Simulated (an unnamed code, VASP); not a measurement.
**One calculation of Al4Ni3Pd, two programs**

```
CELL_PARAMETERS angstrom
-2.94685 2.94685 2.94685
2.94685 -2.94685 2.94685
2.94685 2.94685 -2.94685
ATOMIC_POSITIONS crystal
Al 0.50000 0.00000 0.00000
Al 0.00000 0.00000 0.50000
Al 0.50000 0.50000 0.50000
Al 0.00000 0.50000 0.00000
Ni 0.00000 0.50000 0.50000
Ni 0.50000 0.50000 0.00000
Ni 0.50000 0.00000 0.50000
Pd 0.00000 0.00000 0.00000
```

Alike in both runs: functional PBE; k mesh 10 × 10 × 10; occupations gaussian, width 0.1 eV; no spin polarisation.

The unnamed code relaxed the structure, and its values are those at the end. VASP's run is a single point on that final structure, the one shown.

|  | VASP | unnamed code |
| --- | --- | --- |
| version | VASP 6.6.1 | unnamed code |
| potentials or method | VASP PAW PBE potentials, release 64 (Al, Ni, Pd) | scalar-relativistic, plane waves, PAW |
| plane-wave cutoff (eV) | 520 | 420 |
| valence electrons in the cell | 52 | 84 |

```tsv
	VASP	unnamed code	unnamed code less VASP
gap on the k mesh at the Fermi level (eV)	none	none	-
pressure (GPa)	0.0	0.0	+0.04
```

A gap of «none» marks a metal or a gap that the smearing closes. With one functional, cell and mesh, what is left measures potentials, basis and numerics. VASP's potentials hold 52 valence electrons a cell and the unnamed code's 84, so a difference there can come from the potentials and not from the codes.

Time and hardware:

|  | unnamed code | VASP |
| --- | --- | --- |
| wall time | 9.1 s | not given |
| run on | 4 threads | 1 core |
| processor | Arm Neoverse V1 | Intel Xeon Platinum 8259CL (Skylake/Cascade Lake) |
| launch command | `dft run input.yaml --threads 4 --pin off --max-ram 8192MiB --backend cpu --events-out ev --progress --plain --runs-dir out` | `mpirun -np 1 vasp_std > vasp.out` |

Each time is that of a single run on a shared host, so it is rough. The unnamed code's time covers its whole relaxation, of 2 steps. The unnamed code was a development build.
